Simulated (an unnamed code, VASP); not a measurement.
# Two plane-wave programs on Al64O

```xyz
65
Lattice="0.0000 8.0779 8.0779 8.0779 0.0000 8.0779 8.0779 8.0779 0.0000" Properties=species:S:1:pos:R:3 pbc="T T T"
Al   -0.0103    0.0046    0.0073
Al    2.0234    2.0066    0.0108
Al    4.0574    4.0147    0.0070
Al    6.0656    6.0487    0.0107
Al    2.0234    0.0080    2.0091
Al    4.0413    2.0260    2.0288
Al    6.0462    4.0308    2.0287
Al    8.0642    6.0488    2.0091
Al    4.0575    0.0044    4.0175
Al    6.0460    2.0261    4.0335
Al    8.0677    4.0148    4.0176
Al   10.0929    6.0571    4.0128
Al    6.0657    0.0080    6.0515
Al    8.0641    2.0065    6.0515
Al   10.0927    4.0102    6.0599
Al   12.1399    6.0573    6.0598
Al   -0.0064    2.0185    2.0208
Al    2.0197    4.0149    2.0448
Al    4.0574    6.0525    2.0448
Al    6.0538    8.0787    2.0209
Al    2.0198    2.0421    4.0175
Al    4.0413    4.0307    4.0336
Al    6.0300    6.0523    4.0175
Al    8.0724    8.0776    4.0128
Al    4.0575    2.0421    6.0552
Al    6.0302    4.0149    6.0552
Al    7.9873    5.9722    5.9746
Al   10.1779    8.1628    5.9747
Al    6.0539    2.0185    8.0812
Al    8.0724    4.0103    8.0801
Al   10.1781    5.9720    8.1652
Al   12.1399    8.0777    8.0802
Al   -0.0064    4.0387    4.0411
Al    2.0234    6.0487    4.0531
Al    4.0334    8.0786    4.0413
Al    6.0433   10.1067    4.0308
Al    2.0234    4.0504    6.0515
Al    4.0217    6.0488    6.0515
Al    6.0255    8.0773    6.0600
Al    8.0726   10.1246    6.0599
Al    4.0338    4.0386    8.0812
Al    6.0256    6.0571    8.0802
Al    7.9873    8.1628    8.1652
Al   10.0930   10.1245    8.0802
Al    6.0430    4.0276   10.1098
Al    8.0725    6.0573   10.1270
Al   10.0927    8.0774   10.1270
Al   12.1222   10.1068   10.1097
Al   -0.0102    6.0522    6.0551
Al    2.0198    8.0824    6.0552
Al    4.0335   10.0961    6.0587
Al    6.0539   12.1164    6.0587
Al    2.0200    6.0521    8.0853
Al    4.0217    8.0859    8.0887
Al    6.0301   10.1199    8.0849
Al    8.0642   12.1283    8.0886
Al    4.0339    6.0561   10.0988
Al    6.0302    8.0822   10.1226
Al    8.0678   10.1198   10.1227
Al   10.0940   12.1162   10.0988
Al    6.0540    6.0561   12.1189
Al    8.0641    8.0859   12.1310
Al   10.0939   10.0960   12.1191
Al   12.1222   12.1056   12.1085
O     9.0826    7.0674    7.0700
```

Alike in both runs: task single point; functional PBE; k mesh 4 × 4 × 4; occupations methfessel-paxton of order 1, width 0.1 eV; no spin polarisation.

|  | VASP | unnamed code |
| --- | --- | --- |
| version | VASP 6.6.1 | unnamed code |
| potentials or method | VASP PAW PBE potentials, release 64 (Al, O) | plane-wave PAW DFT |
| plane-wave cutoff (eV) | 520 | 420 |
| valence electrons in the cell | 198 | 198 |

|  | VASP | unnamed code | unnamed code less VASP |
| --- | --- | --- | --- |
| rms of the force components (eV/Å) | 0.031 | 0.031 | +0.0001 |

Atom by atom the forces differ by 0.001 eV/Å (rms over components). The unnamed code's warnings: near symmetry operation missed by atoms.

Run times:

- unnamed code: 110 s of wall time on 8 threads of an Intel Xeon at 2.7 GHz, started by `dft run input.yaml --threads 8 --pin off --max-ram 19783MiB --backend cpu --events-out ev --progress --plain --runs-dir out`.

Each run was timed once on a shared host, so it is rough. A run may also have computed things that aren't shown. The unnamed code was a development build. These times show the scale of the cost.
